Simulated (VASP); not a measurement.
Crystal: PbO.

```
Pb O
1.0
     4.19838    0.00000    0.00000
    -2.09919    3.63591    0.00000
     0.00000    0.00000    5.85558
Pb O
2 2
Direct
  0.33333 0.66667 0.98581
  0.66667 0.33333 0.48581
  0.33333 0.66667 0.38919
  0.66667 0.33333 0.88919
```

```yaml
Program: VASP 6.6.1
Task: relaxation of cell and atoms
Functional: LDA
Potentials_or_basis: VASP PAW LDA potentials, release 64 (Pb_d, O)
Cutoff: 600 eV
k_mesh: 6 × 6 × 4
Occupations: fermi-dirac, width 0.02 eV
Spin: no spin polarisation
```

At the start: pressure -5.4 GPa; volume 22.35 Å³/atom.

Question: How do energy, volume and symmetry change on relaxing?

Answer: Over 14 steps the energy falls by 34.7 meV/atom and the volume is 20.29 Å³/atom (-9.2 %); space group P6_3mc (No. 186, to 0.1 Å) before and after.

Step by step:
```tsv
step	energy change (eV)	largest force (eV/Å)	pressure (GPa)	volume (Å³)
1	0.0000	0.0989	-5.39	89.39
2	-0.1000	0.2587	2.74	80.01
3	-0.1226	0.1398	-0.05	82.63
4	-0.1254	0.0811	-0.03	82.46
5	-0.1265	0.0204	0.02	82.26
6	-0.1285	0.0205	-0.03	82.21
7	-0.1337	0.0239	-0.08	82.02
8	-0.1378	0.0450	-0.17	81.61
9	-0.1386	0.0110	0.10	81.08
10	-0.1386	0.0142	0.09	81.12
11	-0.1387	0.0150	-0.18	81.36
12	-0.1387	0.0007	-0.06	81.24
13	-0.1388	0.0053	0.03	81.14
14	-0.1388	0.0037	0.02	81.17
```

Final structure:
```
Pb O
1.0
     4.14498    0.00000    0.00000
    -2.07249    3.58966    0.00000
     0.00000    0.00000    5.45538
Pb O
2 2
Direct
  0.33333 0.66667 0.97418
  0.66667 0.33333 0.47418
  0.33333 0.66667 0.40082
  0.66667 0.33333 0.90082
```

Caveat: the structure was generated, so it needn't be the stable form of PbO.

Cost: the LDA cell relaxation behind this (4 atoms in its input) took 7.1 min of wall time on one MPI rank of Intel Xeon Platinum 8259CL (Skylake/Cascade Lake). Command: `mpirun -np 1 vasp_std > vasp.out`. The host was shared with other jobs.
